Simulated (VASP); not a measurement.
Al15CN16 (a cell with a defect): single point with PBE

System: Al15CN16 (a cell with a defect).

```
CELL_PARAMETERS angstrom
6.25951 0.00000 0.00000
-3.12976 5.42090 0.00000
0.00000 0.00000 10.03481
ATOMIC_POSITIONS crystal
Al 0.34244 0.15781 0.25345
Al 0.32636 0.17384 0.74022
Al 0.16614 0.33431 0.00244
Al 0.32575 0.65362 0.25776
Al 0.16392 0.82761 0.50146
Al 0.32910 0.67495 0.74773
Al 0.16507 0.83527 0.99868
Al 0.84688 0.17459 0.25778
Al 0.67260 0.33657 0.50147
Al 0.82527 0.17137 0.74779
Al 0.66503 0.33520 0.99866
Al 0.83498 0.66513 0.24998
Al 0.66919 0.83091 0.50350
Al 0.82862 0.67185 0.75300
Al 0.66334 0.83699 0.00417
C 0.13704 0.36263 0.51821
N 0.37158 0.12875 0.43187
N 0.17461 0.32617 0.19155
N 0.32850 0.17177 0.93387
N 0.15501 0.34468 0.66704
N 0.29546 0.61268 0.45560
N 0.16774 0.82370 0.18772
N 0.32996 0.66735 0.93764
N 0.16012 0.83658 0.69083
N 0.88743 0.20518 0.45564
N 0.67645 0.33212 0.18774
N 0.83314 0.17039 0.93771
N 0.66353 0.34047 0.69087
N 0.83266 0.66775 0.43972
N 0.66580 0.83446 0.19887
N 0.82834 0.67189 0.94207
N 0.66356 0.83717 0.69065
```

```
Program                : VASP 6.6.1
Task                   : single point
Functional             : PBE
Potentials or basis    : VASP PAW PBE potentials, release 64 (Al, C, N)
Cutoff                 : 520 eV
k mesh                 : 1 × 1 × 1
Occupations            : fermi-dirac, width 0.01 eV
Spin                   : collinear spin
Fixed moment           : 1 μB
Dipole correction      : no
Further INCAR settings : LREAL = Auto; ALGO = Normal; EDIFF = 1e-06; NBANDS = 90
```

```
Pressure                                              : -2.4 GPa
Largest force                                         : 1.243 eV/Å
Net moment                                            : 1.00 μB per cell
Site moments                                          : Al +0.00, -0.00, +0.01 (each value once); C +0.38; N +0.02, -0.00, +0.00, +0.03, +0.04, +0.01 (each value once) μB
Valence electrons inside the program's atomic spheres : Al 0.78, 0.75, 0.80, 0.77, 0.72, 0.76 (each value once); C 2.30; N 3.85, 3.87, 3.83, 3.79, 3.86, 3.88, 3.80, 3.84 (each value once)
```

Forces on the atoms (eV/Å):
```
Al   0.129 -0.074 -0.630
Al   0.266 -0.157 -0.231
Al  -0.092  0.053 -0.386
Al   0.099  0.028 -0.463
Al   0.149  0.061 -0.316
Al   0.071  0.077 -0.383
Al  -0.159 -0.023 -0.413
Al   0.023 -0.099 -0.469
Al   0.020 -0.160 -0.311
Al  -0.037 -0.101 -0.383
Al  -0.057  0.144 -0.406
Al   0.137 -0.084 -0.581
Al  -0.336  0.198 -0.309
Al   0.100 -0.056 -0.388
Al  -0.037  0.023 -0.538
C   -0.489  0.322 -0.478
N    1.042 -0.610  0.298
N   -0.060  0.014  0.320
N    0.172 -0.099  0.254
N   -0.041  0.046 -0.423
N    0.073 -0.349  0.836
N   -0.204  0.009  0.379
N    0.132 -0.086  0.440
N   -0.178  0.129  0.481
N    0.348  0.074  0.819
N   -0.111  0.195  0.373
N    0.129 -0.067  0.435
N   -0.185  0.078  0.480
N   -0.610  0.354  0.364
N   -0.252  0.153  0.779
N    0.048 -0.025  0.498
N   -0.091  0.033  0.348
```

Stress tensor (GPa, compression positive):
```
  2.94  -1.95  -2.12
 -1.95   0.67   1.23
 -2.12   1.23 -10.94
```

It took 2.1 min on 1 thread of Intel Xeon 8481C, with other jobs on the host, peak memory 0.56 GiB.

Caveat: the k points lie up to 1.16 Å⁻¹ apart, too coarse for converged energies, forces and pressures; the total moment is fixed, so each spin has its own Fermi level and the state may be an excited one.
